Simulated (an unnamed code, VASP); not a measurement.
**One calculation of Cr, two programs**

```
Cr
1.0
     2.96890    0.00000    0.00000
     0.00000    2.96890    0.00000
     0.00000    0.00000    2.96890
Cr
2
Direct
  0.00000 0.00000 0.00000
  0.50000 0.50000 0.50000
```

Alike in both runs: task single point; functional PBE; k mesh 11 × 11 × 11; occupations fermi-dirac, width 0.05 eV; collinear spin; Hubbard terms Cr d U = 5.0 eV.

```csv
,VASP,unnamed code
version,VASP 6.6.1,unnamed code
potentials or method,"VASP PAW PBE potentials, release 64 (Cr_sv)","PAW with the unnamed code's default frozen-core files, scalar-relativistic"
plane-wave cutoff (eV),700,420
valence electrons in the cell,28,28
```

|  | VASP | unnamed code | unnamed code less VASP |
| --- | --- | --- | --- |
| pressure (GPa) | 27.2 | 49.7 | +22.53 |
| net moment per atom (μB) | 0.00 | 0.00 | 0.000 |
| size of the moment on the site where the two differ most (μB) | 3.15 | 3.66 | +0.511 |

Site moments also hang on the region over which each program counts them. The programs project onto different local orbitals, so the same U acts differently, and such runs can settle in different states. The unnamed code's warnings: filled band counts differ across k points.

How long it took:

- unnamed code: 3.9 s of wall time on 1 thread of an Arm Neoverse V2, started by `dft run input.yaml --threads 1 --pin off --max-ram 3072MiB --backend cpu --events-out ev --progress --plain --runs-dir out`.

Each run was timed once on a host shared with other jobs, which can slow it. A time includes anything else that the run computed. The unnamed code was a development build. These times show the scale of the cost.
